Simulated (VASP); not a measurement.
# V2Cr in VASP: further runs, part 2 of 2

VASP 6.6.1. The steps go on from the part before.

## (3) Single point, PBE

INCAR

```
  PREC = Accurate
  ENCUT = 400
  EDIFF = 1E-6
  ISMEAR = -1
  SIGMA = 0.05
  LREAL = F
  LASPH = T
  NELM = 120
  ALGO = Normal
  ISIF = 2
  LWAVE = F
  LCHARG = F
  LDIPOL = T
  IDIPOL = 3
  DIPOL = 0.5 0.5 0.500
  GGA = PE
  NBANDS = 26
  GGA_COMPAT = F
  NELMDL = -8
```

KPOINTS

```
Automatic mesh
0
Gamma
  11 11 1
```

POSCAR

```
V2Cr
1.0
    2.9970992482      0.0000000000      0.0000000000
    0.0000000000      2.9970992482      0.0000000000
    0.0000000000      0.0000000000     18.9971000000
V Cr
2 1
Direct
    0.0000000000      0.0000000000      0.4310457859
    0.0000000000      0.0000000000      0.5689542165
    0.5000000000      0.5000000000      0.4999999976
```

Potentials or basis: VASP PAW PBE potentials, release 64 (V_sv, Cr_pv).

Launch:

```
cat potpaw_PBE.64/V_sv/POTCAR potpaw_PBE.64/Cr_pv/POTCAR > POTCAR
mpirun -np 1 vasp_std > vasp.out
```

OUTCAR:

```text
PREC = Accurate
   ENCUT = 400
   EDIFF = 1E-6
   ISMEAR = -1
   LREAL = F
   LASPH = T
   NELM = 120
   ISIF = 2
   GGA = PE
   NELMDL = -8

 ion  position               nearest neighbor table
   1  0.000  0.000  0.431-   3 2.49   3 2.49   3 2.49   3 2.49   2 2.62
   2  0.000  0.000  0.569-   3 2.49   3 2.49   3 2.49   3 2.49   1 2.62
   3  0.500  0.500  0.500-   1 2.49   1 2.49   1 2.49   1 2.49   2 2.49   2 2.49   2 2.49   2 2.49

  LATTYP: Found a simple tetragonal cell.
 ALAT       =     2.9970992482
 C/A-ratio  =     6.3384954674

  Lattice vectors:

 A1 = (   2.9970992482,   0.0000000000,   0.0000000000)
 A2 = (   0.0000000000,   2.9970992482,   0.0000000000)
 A3 = (   0.0000000000,   0.0000000000,  18.9971000000)

Analysis of symmetry for initial positions (statically):
=====================================================================
 Subroutine PRICEL returns:
 Original cell was already a primitive cell.

 Routine SETGRP: Setting up the symmetry group for a
 simple tetragonal supercell.

 Subroutine GETGRP returns: Found 16 space group operations
 (whereof 16 operations were pure point group operations)
 out of a pool of 16 trial point group operations.

The static configuration has the point symmetry D_4h.

Analysis of symmetry for dynamics (positions and initial velocities):
=====================================================================
 Subroutine PRICEL returns:
 Original cell was already a primitive cell.

 Routine SETGRP: Setting up the symmetry group for a
 simple tetragonal supercell.

 Subroutine GETGRP returns: Found 16 space group operations
 (whereof 16 operations were pure point group operations)
 out of a pool of 16 trial point group operations.

The dynamic configuration has the point symmetry D_4h.

 Subroutine INISYM returns: Found 16 space group operations
[... 115 lines left out ...]
     AMIX_MAG =   1.60;   BMIX_MAG =  1.00
  volume/ion in A,a.u.               =      56.88       383.85
  Fermi-wavevector in a.u.,A,eV,Ry     =   0.992292  1.875160 13.396888  0.984644
  Thomas-Fermi vector in A             =   2.124094
   LORBIT       =      0    0 simple, 1 ext, 2 COOP (PROOUT), +10 PAW based schemes
   GGA     = PE    functional components
   LHFCALC =     F    Hartree Fock is set to
   AEXX    =    0.0000 exact exchange contribution
   IVDW    =     0    specifies the selected vdW correction
   LEPSILON=     F    determine dielectric tensor
   LRPA    =     F    only Hartree local field effects (RPA)
 non-spin polarized calculation
  energy-cutoff  :      400.00
  volume of cell :      170.64
 maximum number of plane-waves:      3118
 NGX is ok and might be reduce to    20
   NGX =  9   NGY =  9   NGZ = 61

 number of electron      38.0000036 magnetization

 dipolmoment           0.000000      0.000000     -0.000000 electrons x Angstroem

 Free energy of the ion-electron system (eV)
  ---------------------------------------------------
  ext. energy  EPLUGINS =         0.00000000
  ---------------------------------------------------
  free energy    TOTEN  =       -24.66822912 eV

  energy without entropy =      -24.64005710  energy(sigma->0) =      -24.65414311

 E-fermi :  -0.3405     XC(G=0):  -4.1889

 val. band max:       -0.3417587712   @ k =   0.0909   0.0909   0.0000
 cond. band min:      -0.3312861334   @ k =   0.0000   0.0000   0.0000
 fundamental gap:      0.0104726377
 Fermi energy:        -0.3404655514

 k-point     1 :       0.0000    0.0000    0.0000
  band No.  band energies     occupation
      1     -64.7845      2.00000
      2     -64.7471      2.00000
      3     -43.2700      2.00000
      4     -43.2700      2.00000
      5     -43.1477      2.00000
      6     -38.8612      2.00000
[... 598 lines left out ...]
     25       1.3520      0.00000
     26       1.7369      0.00000

------------------------ aborting loop because EDIFF is reached ----------------------------------------

 vacuum level on the upper side and lower side of the slab       (xc-potential included)        -0.170        -0.170

  FORCE on cell =-STRESS in cart. coord.  units (eV):
  Direction    XX          YY          ZZ          XY          YZ          ZX
  --------------------------------------------------------------------------------------
  -------------------------------------------------------------------------------------
  Total       -4.7340803     -4.7340803     -2.1124527      0.0000000      0.0000000     -0.0000000
  in kB      -44.4484526    -44.4484526    -19.8338950      0.0000000      0.0000000     -0.0000000
  external PRESSURE =     -36.2436000 kB  Pullay stress =       0.0000000 kB

 VOLUME and BASIS-vectors are now :
 -----------------------------------------------------------------------------
  energy-cutoff  :      400.00
  volume of cell :      170.64
      direct lattice vectors                 reciprocal lattice vectors
     2.997099248  0.000000000  0.000000000     0.333655951  0.000000000  0.000000000
     0.000000000  2.997099248  0.000000000     0.000000000  0.333655951  0.000000000
     0.000000000  0.000000000 18.997100000     0.000000000  0.000000000  0.052639613

 POSITION                                       TOTAL-FORCE (eV/Angst)
 -----------------------------------------------------------------------------------
      0.00000      0.00000      8.18862        -0.000000      0.000000      0.656557
      0.00000      0.00000     10.80848        -0.000000      0.000000     -0.656557
      1.49855      1.49855      9.49855         0.000000     -0.000000     -0.000000
 -----------------------------------------------------------------------------------
    total drift:                               -0.000000      0.000000     -0.000053

  FREE ENERGIE OF THE ION-ELECTRON SYSTEM (eV)
  ---------------------------------------------------
  free  energy   TOTEN  =       -24.6682291239 eV

  energy  without entropy=      -24.6400571004  energy(sigma->0) =      -24.65414311

 vacuum level on the upper side and lower side of the slab         3.233         3.233
```

OSZICAR:

```text
N       E                     dE             d eps       ncg     rms          rms(c)
DAV:   1     0.322766491901E+03    0.32277E+03   -0.22439E+04  1540   0.107E+03
DAV:   2    -0.194371338386E+02   -0.34220E+03   -0.33686E+03  1140   0.392E+02
DAV:   3    -0.302644274700E+02   -0.10827E+02   -0.10560E+02  1490   0.783E+01
[... 20 lines left out ...]
DAV:  24    -0.246681692840E+02   -0.18910E-04   -0.56850E-06  1294   0.169E-02    0.244E-03
DAV:  25    -0.246682174863E+02   -0.48202E-04   -0.92091E-06  1264   0.165E-02    0.100E-02
DAV:  26    -0.246682211418E+02   -0.36555E-05   -0.13303E-06   862   0.871E-03    0.520E-03
DAV:  27    -0.246682274716E+02   -0.63298E-05   -0.25078E-06  1134   0.854E-03    0.105E-03
DAV:  28    -0.246682287782E+02   -0.13066E-05   -0.10384E-07   670   0.160E-03    0.795E-04
DAV:  29    -0.246682291239E+02   -0.34573E-06   -0.23744E-08   592   0.624E-04
   1 F= -.24668229E+02 E0= -.24654143E+02  d E =-.281720E-01
```

stdout:

```text
POSCAR found type information on POSCAR V Cr
 POSCAR found :  2 types and       3 ions
 scaLAPACK will be used
 LDA part: xc-table for (Slater+PW92), standard interpolation
 POSCAR, INCAR and KPOINTS ok, starting setup
 FFT: planning ... GRIDC
 FFT: planning ... GRID_SOFT
 FFT: planning ... GRID
 WAVECAR not read
 entering main loop
```

Run time: 1.9 min. Hardware: 1 thread of Intel Xeon 8481C, shared host; peak memory 0.24 GiB.

Results:

```yaml
Free_energy: -24.6682 eV
Largest_force: 0.657 eV/Å
Band_gap_on_the_k_mesh: zero (bands 19 and 20 overlap by 0.98 eV)
```

Forces in eV/Å, atoms in the order of the input:
```
V    0.000  0.000  0.657
V    0.000  0.000 -0.657
Cr   0.000  0.000  0.000
```

Levels at points of the mesh, in eV from the Fermi level:
```tsv
k point	band 16	band 17	band 18	band 19	band 20	band 21	band 22	band 23
(0.00, 0.00, 0.00)	-1.07	-0.70	-0.35	-0.35	-0.27	0.01	0.14	0.14
```

Caveat: the run has no spin polarisation. Spin polarisation is off, so any magnetic state and its effect on volume and gap are missing.
